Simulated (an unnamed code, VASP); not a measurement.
**Two plane-wave programs on WSeS**

```xyz
3
Lattice="3.1573 0.0000 0.0000 -1.5787 2.7343 0.0000 0.0000 0.0000 24.5200" Properties=species:S:1:pos:R:3 pbc="T T T"
S     1.5787    0.9114   13.9494
W     0.0000    1.8229   15.4978
Se    1.5787    0.9114   17.2211
```

Alike in both runs: task single point; functional PBEsol; dispersion D4; k mesh 12 × 12 × 1; occupations gaussian, width 0.04 eV; no spin polarisation.

```csv
,VASP,unnamed code
version,VASP 6.6.1,unnamed code
potentials or method,"VASP PAW PBE potentials, release 64 (S, W_sv, Se), cutoff 400 eV","scalar-relativistic, plane waves, PAW"
valence electrons in the cell,26,36
```

|  | VASP | unnamed code | unnamed code less VASP |
| --- | --- | --- | --- |
| gap on the k mesh at the Fermi level (eV) | 1.75 | 1.75 | -0.001 |
| least direct gap on the mesh (eV) | 2.06 | 2.06 | +0.001 |
| rms of the force components (eV/Å) | 0.027 | 0.013 | -0.0144 |

VASP's potentials were made for PBE, not for PBEsol, and the unnamed code warns of the same on its side. Atom by atom the forces differ by 0.026 eV/Å (rms over components). VASP's potentials hold 26 valence electrons a cell and the unnamed code's 36, so a difference there can come from the potentials and not from the codes. The unnamed code's warnings: xc potential rough in thin density.

Spin-orbit coupling is off throughout.

How long it took:

|  | VASP | unnamed code |
| --- | --- | --- |
| wall time | not given | 4.8 s |
| run on | 1 core | 2 threads |
| processor | AMD EPYC 7R43 (Zen 3) | Intel Xeon Platinum 8488C (Sapphire Rapids) |
| launch command | `mpirun -np 1 vasp_std > vasp.out` | `dft run input.yaml --threads 2 --pin off --max-ram 5120MiB --backend cpu --events-out ev --progress --plain --runs-dir out` |

Each run was timed once on a host shared with other jobs, which can slow it. A time includes anything else that the run computed. The unnamed code was a development build. These times show the scale of the cost.
